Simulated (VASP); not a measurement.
# Al9O in VASP: relaxation of the atoms with PBE

Aim: the relaxation of the atoms of Al9O with PBE.

Program: VASP 6.6.1. These are calculated values, not measurements. Logs are shortened: lines on timing, memory, paths and dates and some standing lists are left out, and cuts for length are marked.

## Step 1: The cell of the first run

The cell holds a slab with vacuum, 10 atoms: a = 2.854 Å, b = 9.806 Å, c = 20.290 Å, α = 90.00°, β = 90.00°, γ = 98.37°.

## Step 2: Relaxation of the atoms, PBE

Contents of INCAR:

```
  ALGO = Normal
  DIPOL = 0.5 0.5 0.338
  EDIFF = 1E-7
  EDIFFG = -0.025
  ENCUT = 520
  GGA = PE
  GGA_COMPAT = F
  IBRION = 2
  IDIPOL = 3
  ISIF = 2
  ISMEAR = 0
  LASPH = T
  LCHARG = F
  LDIPOL = T
  LREAL = F
  LWAVE = F
  NELM = 120
  NELMDL = -8
  NELMIN = 4
  NSW = 36
  PREC = Accurate
  SIGMA = 0.1
```

Contents of KPOINTS:

```
k-points
0
Gamma
  9 3 1
```

Contents of POSCAR:

```
Al9O
1.0
    2.8535431553      0.0000000000      0.0000000000
   -1.4267715776      9.7014842380      0.0000000000
    0.0000000000      0.0000000000     20.2903703519
Al O
9 1
Selective dynamics
Direct
    0.5324432082      0.0648864163      0.1971378506  F F F
    0.6709612116      0.3419224231      0.2462112388  F F F
    0.2986648122      0.5973296244      0.2560259164  F F F
    0.9263684129      0.8527368258      0.2658405940  F F F
    0.0639544186      0.1277109169      0.3154271774  F F F
    0.1995835202      0.4042231294      0.3707799915  F F F
    0.8288001075      0.6596656514      0.3785021758  F F F
    0.4526153831      0.9110819252      0.3874246337  F F F
    0.5924854486      0.1814072004      0.4332286794  F F F
    0.5924854486      0.1814072004      0.5258834692  F F T
```

Potentials or basis: VASP PAW PBE potentials, release 64 (Al, O).

On the command line:

```console
> cat potpaw_PBE.64/Al/POTCAR potpaw_PBE.64/O/POTCAR > POTCAR
> mpirun -np 1 vasp_std > vasp.out
```

OUTCAR:

```text
EDIFF = 1E-7
   EDIFFG = -0.025
   ENCUT = 520
   GGA = PE
   IBRION = 2
   ISIF = 2
   ISMEAR = 0
   LASPH = T
   LREAL = F
   NELM = 120
   NELMDL = -8
   NELMIN = 4
   NSW = 36
   PREC = Accurate

 ion  position               nearest neighbor table
   1  0.532  0.065  0.197-   5 2.86   5 2.86   4 2.87   4 2.87   2 2.87
   2  0.671  0.342  0.246-   3 2.87   3 2.87   1 2.87   5 2.89   5 2.89   6 2.96   6 2.97
   3  0.299  0.597  0.256-   2 2.87   2 2.87   4 2.87   4 2.87   7 2.93   7 2.93   6 2.99
   4  0.926  0.853  0.266-   5 2.85   1 2.87   1 2.87   3 2.87   3 2.87   8 2.90   8 2.91   7 2.96

   5  0.064  0.128  0.315-   9 2.83   9 2.83   4 2.85   1 2.86   1 2.86   2 2.89   2 2.89   6 2.91
                             8 2.93   8 2.93
   6  0.200  0.404  0.371-   7 2.86   7 2.87   9 2.88   9 2.89   5 2.91   2 2.96   2 2.97   3 2.99

   7  0.829  0.660  0.379-   8 2.83   8 2.83   6 2.86   6 2.87   3 2.93   3 2.93   4 2.96
   8  0.453  0.911  0.387-   9 2.78   7 2.83   7 2.83   4 2.90   4 2.91   5 2.93   5 2.93
   9  0.592  0.181  0.433-  10 1.88   8 2.78   5 2.83   5 2.83   6 2.88   6 2.89
  10  0.592  0.181  0.526-   9 1.88

  LATTYP: Found a base centered orthorhombic cell.
 ALAT       =     2.8535431553
 B/A-ratio  =     6.7996057603
 C/A-ratio  =     7.1105882223

  Lattice vectors:

 A1 = (   1.4267715776,  -9.7014842380,   0.0000000000)
 A2 = (   1.4267715777,   9.7014842380,   0.0000000000)
 A3 = (   0.0000000000,   0.0000000000,  20.2903703519)

Analysis of symmetry for initial positions (statically):
=====================================================================
 Subroutine PRICEL returns:
 Original cell was already a primitive cell.

 Routine SETGRP: Setting up the symmetry group for a
 base centered orthorhombic supercell.

 Subroutine GETGRP returns: Found  1 space group operations
 (whereof  1 operations were pure point group operations)
 out of a pool of  8 trial point group operations.

The static configuration has the point symmetry C_1 .

Analysis of symmetry for dynamics (positions and initial velocities):
=====================================================================
 Subroutine PRICEL returns:
 Original cell was already a primitive cell.

 Routine SETGRP: Setting up the symmetry group for a
 base centered orthorhombic supercell.

 Subroutine GETGRP returns: Found  1 space group operations
 (whereof  1 operations were pure point group operations)
 out of a pool of  8 trial point group operations.

The dynamic configuration has the point symmetry C_1 .

Analysis of constrained symmetry for selective dynamics:
=====================================================================
 Subroutine PRICEL returns:
 Original cell was already a primitive cell.

 Routine SETGRP: Setting up the symmetry group for a
 base centered orthorhombic supercell.

 Subroutine GETGRP returns: Found  1 space group operations
 (whereof  1 operations were pure point group operations)
 out of a pool of  8 trial point group operations.

The constrained configuration has the point symmetry C_1 .

 Subroutine INISYM returns: Found  1 space group operations
 (whereof  1 operations are pure point group operations),
 and found     1 'primitive' translations

----------------------------------------------------------------------------------------

                                     Primitive cell

  volume of cell :     561.7106

  direct lattice vectors                    reciprocal lattice vectors
     2.853543155  0.000000000  0.000000000     0.350441520  0.051538506  0.000000000
    -1.426771578  9.701484238  0.000000000     0.000000000  0.103077011  0.000000000
     0.000000000  0.000000000 20.290370352     0.000000000  0.000000000  0.049284463

  length of vectors
     2.853543155  9.805838748 20.290370352     0.354211062  0.103077011  0.049284463

  position of ions in fractional coordinates (direct lattice)
     0.532443208  0.064886416  0.197137851
     0.670961212  0.341922423  0.246211239
     0.298664812  0.597329624  0.256025916
     0.926368413  0.852736826  0.265840594
     0.063954419  0.127710917  0.315427177
     0.199583520  0.404223129  0.370779992
     0.828800108  0.659665651  0.378502176
     0.452615383  0.911081925  0.387424634
     0.592485449  0.181407200  0.433228679
     0.592485449  0.181407200  0.525883469

  ion indices of the primitive-cell ions
   primitive index   ion index
                 1           1
                 2           2
                 3           3
                 4           4
                 5           5
                 6           6
                 7           7
                 8           8
                 9           9
                10          10

----------------------------------------------------------------------------------------
[... 23 lines left out ...]
|           W    W   A  A   R    R  NN   N  II  NN   N  G    G  !!!           |
|           W    W  A    A  R    R  N N  N  II  N N  N  G       !!!           |
|           W WW W  AAAAAA  RRRRR   N  N N  II  N  N N  G  GGG   !            |
|           WW  WW  A    A  R   R   N   NN  II  N   NN  G    G                |
|           W    W  A    A  R    R  N    N  II  N    N   GGGG   !!!           |
|                                                                             |
|     Your reciprocal lattice and k-lattice belong to different lattice       |
|     classes:                                                                |
|                                                                             |
|        The reciprocal lattice is base centered orthorhombic,                |
|        whereas your k-lattice is simple monoclinic.                         |
|                                                                             |
|     Results are often still useful ...                                      |
|                                                                             |
 -----------------------------------------------------------------------------

 WARNING: IBZKPT: internal override: KBLOWUP is changed to .FALSE.
      ... skipping the blow-up phase ...

 Subroutine IBZKPT returns following result:
 ===========================================

 Found     14 irreducible k-points:

 Following reciprocal coordinates:
            Coordinates               Weight
  0.000000  0.000000  0.000000      1.000000
  0.111111 -0.000000  0.000000      2.000000
  0.222222 -0.000000  0.000000      2.000000
  0.333333 -0.000000  0.000000      2.000000
  0.444444 -0.000000  0.000000      2.000000
  0.000000  0.333333  0.000000      2.000000
  0.111111  0.333333  0.000000      2.000000
  0.222222  0.333333  0.000000      2.000000
  0.333333  0.333333  0.000000      2.000000
  0.444444  0.333333  0.000000      2.000000
 -0.444444  0.333333  0.000000      2.000000
 -0.333333  0.333333  0.000000      2.000000
 -0.222222  0.333333  0.000000      2.000000
 -0.111111  0.333333  0.000000      2.000000
   k-points           NKPTS =     14   k-points in BZ     NKDIM =     14   number of bands    NBANDS=     22
   number of dos      NEDOS =    301   number of ions     NIONS =     10
   total plane-waves  NPLWV = 307200
   dimension x,y,z NGX =    24 NGY =   80 NGZ =  160
   dimension x,y,z NGXF=    48 NGYF=  160 NGZF=  320
   ions per type =               9   1
   NGX,Y,Z   is equivalent  to a cutoff of  13.98, 13.56, 13.11 a.u.
   NGXF,Y,Z  is equivalent  to a cutoff of  27.96, 27.13, 26.22 a.u.
 SYSTEM =  unknown system
   PREC   = accura    normal or accurate (medium, high low for compatibility)
   ISTART =      0    job   : 0-new  1-cont  2-samecut
   ICHARG =      2    charge: 1-file 2-atom 10-const
   ISPIN  =      1    spin polarized calculation?
   LNONCOLLINEAR =      F non collinear calculations
   LSORBIT =      F    spin-orbit coupling
   LASPH  =      T    aspherical Exc in radial PAW
   ENCUT  =  520.0 eV  38.22 Ry    6.18 a.u.   5.31 18.23 37.73*2*pi/ulx,y,z
   NELM   =    120;   NELMIN=  4; NELMDL= -8     # of ELM steps
   EDIFF  = 0.1E-06   stopping-criterion for ELM
   LREAL  =      F    real-space projection
   EDIFFG = -.3E-01   stopping-criterion for IOM
   NSW    =     36    number of steps for IOM
   IBRION =      2    ionic relax: 0-MD 1-quasi-New 2-CG
   NFREE  =      1    steps in history (QN), initial steepest desc. (CG)
   ISIF   =      2    stress and relaxation
   ISYM   =      2    0-nonsym 1-usesym 2-fastsym
   POTIM  = 0.5000    time-step for ionic-motion
   TEBEG  =    0.0;   TEEND  =   0.0 temperature during run
   PSTRESS=    0.0 pullay stress
   NELECT =      33.0000    total number of electrons
   NUPDOWN=      -1.0000    fix difference up-down
   EMIN   =  10.00;   EMAX   =-10.00  energy-range for DOS
   EFERMI =   0.00;   METHOD = LEGACY
   ISMEAR =     0;   SIGMA  =   0.10  broadening in eV -4-tet -1-fermi 0-gaus
   EFERMI_NEDOS =   21; number of points for ismear=-14 and -15
   IALGO  =     38    algorithm
   IMIX   =      4    mixing-type and parameters
     AMIX     =   0.40;   BMIX     =  1.00
     AMIX_MAG =   1.60;   BMIX_MAG =  1.00
  volume/ion in A,a.u.               =      56.17       379.06
  Fermi-wavevector in a.u.,A,eV,Ry     =   0.636417  1.202654  5.510726  0.405027
  Thomas-Fermi vector in A             =   1.701081
   LORBIT       =      0    0 simple, 1 ext, 2 COOP (PROOUT), +10 PAW based schemes
   GGA     = PE    functional components
   LHFCALC =     F    Hartree Fock is set to
   AEXX    =    0.0000 exact exchange contribution
   IVDW    =     0    specifies the selected vdW correction
   LEPSILON=     F    determine dielectric tensor
   LRPA    =     F    only Hartree local field effects (RPA)
 conjugate gradient relaxation of ions
 non-spin polarized calculation
 Gauss-broadening in eV      SIGMA  =   0.10
  energy-cutoff  :      520.00
  volume of cell :      561.71
 maximum number of plane-waves:     15170
 NGX is ok and might be reduce to    24

 dipolmoment           0.000000      0.000000     -0.000996 electrons x Angstroem

--------------------------------------- Ionic step        1  -------------------------------------------

 number of electron      32.9999997 magnetization

 Free energy of the ion-electron system (eV)
  ---------------------------------------------------
  ext. energy  EPLUGINS =         0.00000000
  ---------------------------------------------------
  free energy    TOTEN  =       -36.03164446 eV

  energy without entropy =      -35.99856942  energy(sigma->0) =      -36.01510694

------------------------ aborting loop because EDIFF is reached ----------------------------------------

  FORCE on cell =-STRESS in cart. coord.  units (eV):
  Direction    XX          YY          ZZ          XY          YZ          ZX
  --------------------------------------------------------------------------------------
  -------------------------------------------------------------------------------------
  Total       -6.6919914     -5.2886937     -5.8251836      1.1242875     -0.2843922     -0.0139642
  in kB      -19.0876892    -15.0850375    -16.6152775      3.2068257     -0.8111769     -0.0398303
  external PRESSURE =     -16.9293347 kB  Pullay stress =       0.0000000 kB
[... 119 lines left out ...]
--------------------------------------- Ionic step        4  -------------------------------------------

 number of electron      33.0000000 magnetization

 dipolmoment           0.000000      0.000000      0.466113 electrons x Angstroem

 Free energy of the ion-electron system (eV)
  ---------------------------------------------------
  ext. energy  EPLUGINS =         0.00000000
  ---------------------------------------------------
  free energy    TOTEN  =       -36.48621387 eV

  energy without entropy =      -36.46304745  energy(sigma->0) =      -36.47463066

 E-fermi :  -1.8391     XC(G=0):  -3.8215

 val. band max:       -1.8802615953   @ k =   0.0000   0.3333   0.0000
 cond. band min:      -1.8376546035   @ k =   0.0000   0.0000   0.0000
 fundamental gap:      0.0426069919
 Fermi energy:        -1.8390927239

 k-point     1 :       0.0000    0.0000    0.0000
  band No.  band energies     occupation
      1     -18.2092      2.00000
      2     -11.8662      2.00000
      3     -10.3287      2.00000
      4     -10.2021      2.00000
      5      -9.4530      2.00000
      6      -7.7275      2.00000
[... 339 lines left out ...]
     21       0.4177      0.00000
     22       1.1901      0.00000

------------------------ aborting loop because EDIFF is reached ----------------------------------------

 vacuum level on the upper side and lower side of the slab       (xc-potential included)         1.468        -1.508

  FORCE on cell =-STRESS in cart. coord.  units (eV):
  Direction    XX          YY          ZZ          XY          YZ          ZX
  --------------------------------------------------------------------------------------
  -------------------------------------------------------------------------------------
  Total       -5.8283473     -4.9994841      0.5261080      1.1294403     -0.3357101     -0.0104094
  in kB      -16.6243014    -14.2601197      1.5006276      3.2215232     -0.9575519     -0.0296909
  external PRESSURE =      -9.7945978 kB  Pullay stress =       0.0000000 kB
[... 25 lines left out ...]
  FREE ENERGIE OF THE ION-ELECTRON SYSTEM (eV)
  ---------------------------------------------------
  free  energy   TOTEN  =       -36.4862138698 eV

  energy  without entropy=      -36.4630474466  energy(sigma->0) =      -36.47463066

 reached required accuracy - stopping structural energy minimisation

 vacuum level on the upper side and lower side of the slab         5.380         2.326
```

Wall time 32 min (1 thread of Intel Xeon 6975P-C (Granite Rapids), shared host); peak memory 0.77 GiB.

What came out:

* Free energy: -36.4862 eV
* Energy gained by relaxing: 45.5 meV/atom
* Ionic steps: 4
* Band gap on the k mesh: zero (an odd number of electrons rules out a gap without spin polarisation)

Step by step:
| step | energy change (eV) | largest force on free atoms (eV/Å) | pressure (GPa) |
| --- | --- | --- | --- |
| 1 | 0.0000 | 3.4410 | -1.69 |
| 2 | -0.4232 | 1.2389 | -1.20 |
| 3 | -0.4542 | 0.1532 | -0.95 |
| 4 | -0.4546 | 0.0231 | -0.98 |

Final structure:
```yaml
crystal:
  lattice:
    - [2.85354, 0.00000, 0.00000]
    - [-1.42677, 9.70148, 0.00000]
    - [0.00000, 0.00000, 20.29037]
  atoms:
    - { symbol: Al, position: [0.53244, 0.06489, 0.19714] }
    - { symbol: Al, position: [0.67096, 0.34192, 0.24621] }
    - { symbol: Al, position: [0.29866, 0.59733, 0.25603] }
    - { symbol: Al, position: [0.92637, 0.85274, 0.26584] }
    - { symbol: Al, position: [0.06395, 0.12771, 0.31543] }
    - { symbol: Al, position: [0.19958, 0.40422, 0.37078] }
    - { symbol: Al, position: [0.82880, 0.65967, 0.37850] }
    - { symbol: Al, position: [0.45262, 0.91108, 0.38742] }
    - { symbol: Al, position: [0.59249, 0.18141, 0.43323] }
    - { symbol: O, position: [0.59249, 0.18141, 0.51537] }
```

The gap in the log of VASP goes by the Fermi energy; the results here count the filled bands.